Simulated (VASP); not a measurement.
# Al2H (R3m) in VASP: notebook

The runs below take Al2H through relaxation of cell and atoms, single point, with PBE.

Program: VASP 6.6.1. These are calculated values, not measurements. Logs are shortened: lines on timing, memory, paths and dates and some standing lists are left out, and cuts for length are marked.

### 1 The cell of the first run

Symmetry: R3m, No. 160, trigonal system. The conventional cell has a = 2.900 Å, b = 2.900 Å, c = 15.300 Å, α = 90.00°, β = 90.00°, γ = 120.00°. Within 2.4 Å of Al (site symmetry 3m) lie 3 H at 1.79 Å. Al (site symmetry 3m) has 1 H at 1.91 Å within 2.5 Å. Within 2.4 Å of H (site symmetry 3m) lie 4 Al at 1.79 to 1.91 Å.

### 2 Relaxation of cell and atoms, PBE

Contents of INCAR:

```
PREC     = Accurate       # precision mode
ENCUT    = 500            # plane-wave cutoff, eV
EDIFF    = 1E-7           # SCF threshold, eV
ISMEAR   = 0              # smearing method
SIGMA    = 0.2            # smearing width, eV
LREAL    = F              # projectors in reciprocal space
LASPH    = T              # aspherical terms in the spheres
NELM     = 120            # most SCF steps
ALGO     = Normal         # electronic algorithm
ISIF     = 3              # what is computed and relaxed
LWAVE    = F              # write WAVECAR
LCHARG   = F              # write CHGCAR
GGA      = PE             # functional
IBRION   = 2              # ionic algorithm
NSW      = 36             # ionic steps
EDIFFG   = -0.08          # ionic threshold
GGA_COMPAT= F            
NELMIN   = 4
```

Contents of KPOINTS:

```
regular mesh
0
Gamma
  8 8 8
```

Contents of POSCAR:

```
Al2H
1.0
    1.4500000000      0.8371578900      5.1000000000
   -1.4500000000      0.8371578900      5.1000000000
    0.0000000000     -1.6743157800      5.1000000000
Al H
2 1
Direct
    0.5000000000      0.5000000000      0.5000000000
    0.0000000000      0.0000000000      0.0000000000
    0.8750000000      0.8750000000      0.8750000000
```

Potentials or basis: VASP PAW PBE potentials, release 64 (Al, H).

Launch:

```
$ cat potpaw_PBE.64/Al/POTCAR potpaw_PBE.64/H/POTCAR > POTCAR
$ mpirun -np 1 vasp_std > vasp.out
```

OUTCAR:

```text
PREC = Accurate
   ENCUT = 500
   EDIFF = 1E-7
   ISMEAR = 0
   LREAL = F
   LASPH = T
   NELM = 120
   ISIF = 3
   GGA = PE
   IBRION = 2
   NSW = 36
   EDIFFG = -0.08
   NELMIN = 4

 ion  position               nearest neighbor table
   1  0.500  0.500  0.500-   3 1.79   3 1.79   3 1.79   2 3.05   2 3.05   2 3.05   2 3.05   2 3.05
                             2 3.05
   2  0.000  0.000  0.000-   3 1.91   1 3.05   1 3.05   1 3.05   1 3.05   1 3.05   1 3.05
   3  0.875  0.875  0.875-   1 1.79   1 1.79   1 1.79   2 1.91

  LATTYP: Found a trigonal (rhomboedric) cell.
 ALAT       =     5.3678052622
 COS(alpha) =     0.8540606202

  Lattice vectors:

 A1 = (   1.4500000000,   0.8371578900,   5.1000000000)
 A2 = (  -1.4500000000,   0.8371578900,   5.1000000000)
 A3 = (   0.0000000000,  -1.6743157800,   5.1000000000)

Analysis of symmetry for initial positions (statically):
=====================================================================
 Subroutine PRICEL returns:
 Original cell was already a primitive cell.

 Routine SETGRP: Setting up the symmetry group for a
 trigonal (rhombohedral) supercell.

 Subroutine GETGRP returns: Found  6 space group operations
 (whereof  6 operations were pure point group operations)
 out of a pool of 12 trial point group operations.

The static configuration has the point symmetry C_3v.

Analysis of symmetry for dynamics (positions and initial velocities):
=====================================================================
 Subroutine PRICEL returns:
 Original cell was already a primitive cell.

 Routine SETGRP: Setting up the symmetry group for a
 trigonal (rhombohedral) supercell.

 Subroutine GETGRP returns: Found  6 space group operations
 (whereof  6 operations were pure point group operations)
 out of a pool of 12 trial point group operations.

The dynamic configuration has the point symmetry C_3v.

 Subroutine INISYM returns: Found  6 space group operations
 (whereof  6 operations are pure point group operations),
 and found     1 'primitive' translations

----------------------------------------------------------------------------------------

                                     Primitive cell

  volume of cell :      37.1447

  direct lattice vectors                    reciprocal lattice vectors
     1.450000000  0.837157890  5.100000000     0.344827586  0.199086300  0.065359477
    -1.450000000  0.837157890  5.100000000    -0.344827586  0.199086300  0.065359477
     0.000000000 -1.674315780  5.100000000     0.000000000 -0.398172600  0.065359477

  length of vectors
     5.367805262  5.367805262  5.367805262     0.403501277  0.403501277  0.403501277

  position of ions in fractional coordinates (direct lattice)
     0.500000000  0.500000000  0.500000000
     0.000000000  0.000000000  0.000000000
     0.875000000  0.875000000  0.875000000

  ion indices of the primitive-cell ions
   primitive index   ion index
                 1           1
                 2           2
                 3           3

----------------------------------------------------------------------------------------

 KPOINTS: regular mesh

Automatic generation of k-mesh.
 Grid dimensions read from file:
 generate k-points for:    8    8    8

 Generating k-lattice:

  Cartesian coordinates                     Fractional coordinates (reciprocal lattice)
     0.043103448  0.024885787  0.008169935     0.125000000  0.000000000 -0.000000000
    -0.043103448  0.024885787  0.008169935     0.000000000  0.125000000 -0.000000000
     0.000000000 -0.049771575  0.008169935    -0.000000000 -0.000000000  0.125000000

  Length of vectors
     0.050437660  0.050437660  0.050437660

  Shift w.r.t. Gamma in fractional coordinates (k-lattice)
     0.000000000  0.000000000  0.000000000

 Subroutine IBZKPT returns following result:
 ===========================================

 Found     65 irreducible k-points:

 Following reciprocal coordinates:
            Coordinates               Weight
  0.000000  0.000000  0.000000      1.000000
  0.125000 -0.000000  0.000000      6.000000
  0.250000 -0.000000  0.000000      6.000000
  0.375000  0.000000  0.000000      6.000000
  0.500000 -0.000000  0.000000      3.000000
  0.125000  0.125000  0.000000      6.000000
[... 16 lines left out ...]
  0.250000  0.125000  0.125000      6.000000
  0.375000  0.125000  0.125000      6.000000
 [... further k-points ...]
   k-points           NKPTS =     65   k-points in BZ     NKDIM =     65   number of bands    NBANDS=      7
   number of dos      NEDOS =    301   number of ions     NIONS =      3
   total plane-waves  NPLWV =  64000
   dimension x,y,z NGX =    40 NGY =   40 NGZ =   40
   dimension x,y,z NGXF=    80 NGYF=   80 NGZF=   80
   ions per type =               2   1
   NGX,Y,Z   is equivalent  to a cutoff of  12.39, 12.39, 12.39 a.u.
   NGXF,Y,Z  is equivalent  to a cutoff of  24.78, 24.78, 24.78 a.u.
 SYSTEM =  unknown system
   PREC   = accura    normal or accurate (medium, high low for compatibility)
   ISTART =      0    job   : 0-new  1-cont  2-samecut
   ICHARG =      2    charge: 1-file 2-atom 10-const
   ISPIN  =      1    spin polarized calculation?
   LNONCOLLINEAR =      F non collinear calculations
   LSORBIT =      F    spin-orbit coupling
   LASPH  =      T    aspherical Exc in radial PAW
   ENCUT  =  500.0 eV  36.75 Ry    6.06 a.u.   9.79  9.79  9.79*2*pi/ulx,y,z
   NELM   =    120;   NELMIN=  4; NELMDL= -5     # of ELM steps
   EDIFF  = 0.1E-06   stopping-criterion for ELM
   LREAL  =      F    real-space projection
   EDIFFG = -.8E-01   stopping-criterion for IOM
   NSW    =     36    number of steps for IOM
   IBRION =      2    ionic relax: 0-MD 1-quasi-New 2-CG
   NFREE  =      1    steps in history (QN), initial steepest desc. (CG)
   ISIF   =      3    stress and relaxation
   ISYM   =      2    0-nonsym 1-usesym 2-fastsym
   POTIM  = 0.5000    time-step for ionic-motion
   TEBEG  =    0.0;   TEEND  =   0.0 temperature during run
   PSTRESS=    0.0 pullay stress
   NELECT =       7.0000    total number of electrons
   NUPDOWN=      -1.0000    fix difference up-down
   EMIN   =  10.00;   EMAX   =-10.00  energy-range for DOS
   EFERMI =   0.00;   METHOD = LEGACY
   ISMEAR =     0;   SIGMA  =   0.20  broadening in eV -4-tet -1-fermi 0-gaus
   EFERMI_NEDOS =   21; number of points for ismear=-14 and -15
   IALGO  =     38    algorithm
   IMIX   =      4    mixing-type and parameters
     AMIX     =   0.40;   BMIX     =  1.00
     AMIX_MAG =   1.60;   BMIX_MAG =  1.00
  volume/ion in A,a.u.               =      12.38        83.55
  Fermi-wavevector in a.u.,A,eV,Ry     =   0.938589  1.773675 11.986031  0.880948
  Thomas-Fermi vector in A             =   2.065815
   LORBIT       =      0    0 simple, 1 ext, 2 COOP (PROOUT), +10 PAW based schemes
   GGA     = PE    functional components
   LHFCALC =     F    Hartree Fock is set to
   AEXX    =    0.0000 exact exchange contribution
   IVDW    =     0    specifies the selected vdW correction
   LEPSILON=     F    determine dielectric tensor
   LRPA    =     F    only Hartree local field effects (RPA)
 conjugate gradient relaxation of ions
 non-spin polarized calculation
 Gauss-broadening in eV      SIGMA  =   0.20
  energy-cutoff  :      500.00
  volume of cell :       37.14
 maximum number of plane-waves:       964
   NGX = 19   NGY = 19   NGZ = 19

--------------------------------------- Ionic step        1  -------------------------------------------

 number of electron       7.0000000 magnetization

 Free energy of the ion-electron system (eV)
  ---------------------------------------------------
  ext. energy  EPLUGINS =         0.00000000
  ---------------------------------------------------
  free energy    TOTEN  =        -9.99482407 eV

  energy without entropy =       -9.97765624  energy(sigma->0) =       -9.98624015

------------------------ aborting loop because EDIFF is reached ----------------------------------------

  FORCE on cell =-STRESS in cart. coord.  units (eV):
  Direction    XX          YY          ZZ          XY          YZ          ZX
  --------------------------------------------------------------------------------------
  -------------------------------------------------------------------------------------
  Total        0.7024049      0.7024049     -0.2763299     -0.0000000      0.0000000      0.0000000
  in kB       30.2971182     30.2971182    -11.9190517     -0.0000000      0.0000000      0.0000000
  external PRESSURE =      16.2250616 kB  Pullay stress =       0.0000000 kB
[... 244 lines left out ...]
  energy  without entropy=      -10.1564408887  energy(sigma->0) =      -10.16567355

--------------------------------------- Ionic step        8  -------------------------------------------

 number of electron       7.0000000 magnetization

 E-fermi :   7.0640     XC(G=0):  -9.9429

 val. band max:        7.0469686571   @ k =  -0.2500  -0.2500   0.1250
 cond. band min:       7.1027555004   @ k =  -0.2500  -0.3750   0.1250
 fundamental gap:      0.0557868433
 Fermi energy:         7.0639761465

 k-point     1 :       0.0000    0.0000    0.0000
  band No.  band energies     occupation
      1      -4.5836      2.00000
      2      -0.3686      2.00000
      3       1.1097      2.00000
      4      12.9959      0.00000
      5      14.2756      0.00000
      6      17.8515      0.00000
      7      18.6919      0.00000
[... 264 lines left out ...]
  energy  without entropy=      -10.1565669921  energy(sigma->0) =      -10.16732520

--------------------------------------- Ionic step        9  -------------------------------------------

 number of electron       7.0000000 magnetization

 Free energy of the ion-electron system (eV)
  ---------------------------------------------------
  ext. energy  EPLUGINS =         0.00000000
  ---------------------------------------------------
  free energy    TOTEN  =       -10.18138834 eV

  energy without entropy =      -10.16104329  energy(sigma->0) =      -10.17121582

 E-fermi :   7.2409     XC(G=0): -10.0107

 val. band max:        7.2157398645   @ k =  -0.3750   0.1250  -0.0000
 cond. band min:       7.2558907364   @ k =   0.5000   0.2500   0.0000
 fundamental gap:      0.0401508719
 Fermi energy:         7.2408668969

 k-point     1 :       0.0000    0.0000    0.0000
  band No.  band energies     occupation
      1      -4.5567      2.00000
      2      -0.2241      2.00000
      3       1.3055      2.00000
      4      13.4666      0.00000
      5      14.7565      0.00000
      6      18.0050      0.00000
      7      18.8599      0.00000
[... 260 lines left out ...]
  FREE ENERGIE OF THE ION-ELECTRON SYSTEM (eV)
  ---------------------------------------------------
  free  energy   TOTEN  =       -10.1813883419 eV

  energy  without entropy=      -10.1610432925  energy(sigma->0) =      -10.17121582

 reached required accuracy - stopping structural energy minimisation
```

Wall time 7 min (1 thread of Intel Xeon 8481C, shared host); peak memory 0.25 GiB.

What came out:

* Free energy: -10.1814 eV
* Relaxed volume: 12.56 Å³/atom
* Relaxed cell: a = 5.714 Å, b = 5.714 Å, c = 5.714 Å, α = 28.56°, β = 28.56°, γ = 28.56°
* Space group after relaxing (to 0.1 Å): R3m (No. 160)
* Energy gained by relaxing: 62.2 meV/atom
* Ionic steps: 9
* Pressure after relaxing: 0.2 GPa
* Largest force after relaxing: 0.076 eV/Å
* Band gap on the k mesh: zero (an odd number of electrons rules out a gap without spin polarisation)

Forces on the atoms (eV/Å):
```
Al   0.000  0.000 -0.044
Al   0.000  0.000 -0.032
H    0.000  0.000  0.076
```

Step by step:
| step | energy change (eV) | largest force (eV/Å) | pressure (GPa) | volume (Å³) |
| --- | --- | --- | --- | --- |
| 1 | 0.0000 | 0.9748 | 1.62 | 37.14 |
| 2 | -0.0699 | 0.6732 | -0.22 | 37.82 |
| 3 | -0.1080 | 0.1904 | -2.13 | 38.92 |
| 4 | -0.1271 | 0.1191 | -0.45 | 37.90 |
| 5 | -0.1303 | 0.1554 | 0.62 | 37.33 |
| 6 | -0.1501 | 0.1278 | 0.75 | 37.21 |
| 7 | -0.1801 | 0.1279 | 1.99 | 36.73 |
| 8 | -0.1833 | 0.0452 | -1.00 | 38.39 |
| 9 | -0.1866 | 0.0758 | 0.17 | 37.69 |

Final structure:
```yaml
crystal:
  lattice:
    - [1.40944, 0.81374, 5.47688]
    - [-1.40944, 0.81374, 5.47688]
    - [0.00000, -1.62748, 5.47688]
  atoms:
    - { symbol: Al, position: [0.48454, 0.48454, 0.48454] }
    - { symbol: Al, position: [0.00636, 0.00636, 0.00636] }
    - { symbol: H, position: [0.88411, 0.88411, 0.88411] }
```

Levels at points of the mesh, in eV from the Fermi level:
```csv
k point,band 1,band 2,band 3,band 4,band 5,band 6
"(0.00, 0.00, 0.00)",-11.80,-7.46,-5.94,6.23,7.52,10.76
"(0.50, 0.00, 0.00)",-7.03,-4.70,-2.83,-1.47,1.07,1.72
"(0.50, 0.50, 0.00)",-6.89,-4.39,-3.72,-2.05,2.14,3.10
"(0.50, 0.50, 0.50)",-11.14,-9.78,-1.58,-0.06,10.24,11.33
```

Caveat: the relaxation stopped at a loose force limit of 0.08 eV/Å, so its end isn't a converged minimum.

### 3 Single point, PBE

Contents of INCAR:

```
SYSTEM = Al2H
  ALGO = Normal
  EDIFF = 1E-6
  ENCUT = 500
  GGA = PE
  GGA_COMPAT = .False.
  ISIF = 2
  ISMEAR = 0
  LASPH = .True.
  LCHARG = .False.
  LREAL = .False.
  LWAVE = .False.
  NBANDS = 16
  NELM = 120
  PREC = Accurate
  SIGMA = 0.2
```

Contents of KPOINTS:

```
k-points
0
Gamma
  8 4 8
  0 0 0
```

Contents of POSCAR:

```
Al2H
1.0
   -2.8304330961      0.0000000000      0.0000000000
    0.0000000000      4.9024539299      0.0000000000
    1.4152165481     -0.8170756550     -5.4602294681
Al H
4 2
Direct
    0.2256538639      0.7418846213      0.4513077278
    0.7256538639      0.2418846213      0.4513077278
    0.5082755390      0.5027585130      0.0165510780
    0.0082755390      0.0027585130      0.0165510780
    0.8285705971      0.9428568657      0.6571411943
    0.3285705971      0.4428568657      0.6571411943
```

Potentials or basis: VASP PAW PBE potentials, release 64 (Al, H).

Launch:

```
$ cat potpaw_PBE.64/Al/POTCAR potpaw_PBE.64/H/POTCAR > POTCAR
$ mpirun -np 1 vasp_std > vasp.out
```

OUTCAR:

```text
SYSTEM = Al2H
   EDIFF = 1E-6
   ENCUT = 500
   GGA = PE
   ISIF = 2
   ISMEAR = 0
   LASPH = .True.
   LREAL = .False.
   NELM = 120
   PREC = Accurate

 ion  position               nearest neighbor table
   1  0.226  0.742  0.451-   5 1.98   5 1.98   6 1.98   2 2.83   2 2.83   2 2.83   2 2.83   3 2.88
                             4 2.88   3 2.88
   2  0.726  0.242  0.451-   6 1.98   6 1.98   5 1.98   1 2.83   1 2.83   1 2.83   1 2.83   4 2.88
                             3 2.88   4 2.88
   3  0.508  0.503  0.017-   6 1.96   4 2.83   4 2.83   4 2.83   4 2.83   1 2.88   2 2.88   1 2.88

   4  0.008  0.003  0.017-   5 1.96   3 2.83   3 2.83   3 2.83   3 2.83   2 2.88   1 2.88   2 2.88

   5  0.829  0.943  0.657-   4 1.96   1 1.98   1 1.98   2 1.98
   6  0.329  0.443  0.657-   3 1.96   2 1.98   2 1.98   1 1.98

  LATTYP: Found a base centered monoclinic cell.
 ALAT       =    11.0420502571
 B/A-ratio  =     0.2563322055
 C/A-ratio  =     0.4439804036
 COS(beta)  =    -0.1479934679

  Lattice vectors:

 A1 = (   1.4152165481,  -0.8170756550,  -5.4602294681)
 A2 = (  -1.4152165480,  -0.8170756550,  -5.4602294681)
[... 207 lines left out ...]

 k-point     1 :       0.0000    0.0000    0.0000
  band No.  band energies     occupation
      1      -4.5328      2.00000
      2      -0.1598      2.00000
      3       0.2233      2.00000
      4       1.2524      2.00000
      5       2.4902      2.00000
      6       4.3643      2.00000
[... 433 lines left out ...]
      3       1.9069      2.00000
      4       3.8627      2.00000
      5       4.1610      2.00000
      6       4.8195      2.00000
[... 8 lines left out ...]
     15      11.8779      0.00000
     16      12.8112      0.00000

 [... further k-points ...]

------------------------ aborting loop because EDIFF is reached ----------------------------------------

  FORCE on cell =-STRESS in cart. coord.  units (eV):
  Direction    XX          YY          ZZ          XY          YZ          ZX
  --------------------------------------------------------------------------------------
  -------------------------------------------------------------------------------------
  Total        0.1297988     -0.1239628     -0.2294497      0.0000000     -0.1543354      0.0000000
  in kB        2.7447574     -2.6213478     -4.8519989      0.0000000     -3.2636149      0.0000000
  external PRESSURE =      -1.5761964 kB  Pullay stress =       0.0000000 kB

 VOLUME and BASIS-vectors are now :
 -----------------------------------------------------------------------------
  energy-cutoff  :      500.00
  volume of cell :       75.77
      direct lattice vectors                 reciprocal lattice vectors
    -2.830433096  0.000000000  0.000000000    -0.353302822  0.000000000 -0.091571243
     0.000000000  4.902453930  0.000000000     0.000000000  0.203979479 -0.030523748
     1.415216548 -0.817075655 -5.460229468     0.000000000  0.000000000 -0.183142486

 POSITION                                       TOTAL-FORCE (eV/Angst)
 -----------------------------------------------------------------------------------
      0.00000      3.26830     -2.46424         0.000000      0.009149     -0.006858
     -1.41522      0.81708     -2.46424         0.000000      0.009149     -0.006858
     -1.41522      2.45123     -0.09037         0.000000     -0.004685     -0.047242
      0.00000     -0.00000     -0.09037         0.000000     -0.004685     -0.047242
     -1.41522      4.08538     -3.58814        -0.000000     -0.004465      0.054100
      0.00000      1.63415     -3.58814        -0.000000     -0.004465      0.054100
 -----------------------------------------------------------------------------------
    total drift:                               -0.000000     -0.000027     -0.000085

  FREE ENERGIE OF THE ION-ELECTRON SYSTEM (eV)
  ---------------------------------------------------
  free  energy   TOTEN  =       -20.3578590076 eV

  energy  without entropy=      -20.3194126223  energy(sigma->0) =      -20.33863581
```

stdout:

```text
POSCAR found type information on POSCAR AlH
 POSCAR found :  2 types and       6 ions
 scaLAPACK will be used
 LDA part: xc-table for (Slater+PW92), standard interpolation
 POSCAR, INCAR and KPOINTS ok, starting setup
 FFT: planning ... GRIDC
 FFT: planning ... GRID_SOFT
 FFT: planning ... GRID
 WAVECAR not read
 entering main loop
```

Run time: 92 s. Hardware: 1 thread of Intel Xeon 8481C, shared host; peak memory 0.22 GiB.

What came out:

| Item | Value |
| --- | --- |
| Free energy | -20.3579 eV |
| Pressure | -0.2 GPa |
| Largest force | 0.054 eV/Å |
| Band gap on the k mesh | zero (bands 7 and 8 overlap by 3.72 eV) |

Forces in eV/Å, atoms in the order of the input:
```
Al   0.000  0.009 -0.007
Al   0.000  0.009 -0.007
Al   0.000 -0.005 -0.047
Al   0.000 -0.005 -0.047
H    0.000 -0.004  0.054
H    0.000 -0.004  0.054
```

Stress tensor (GPa, compression positive):
```
 0.27  0.00  0.00
 0.00 -0.26 -0.33
 0.00 -0.33 -0.49
```

The gap in the log of VASP goes by the Fermi energy; the results here count the filled bands.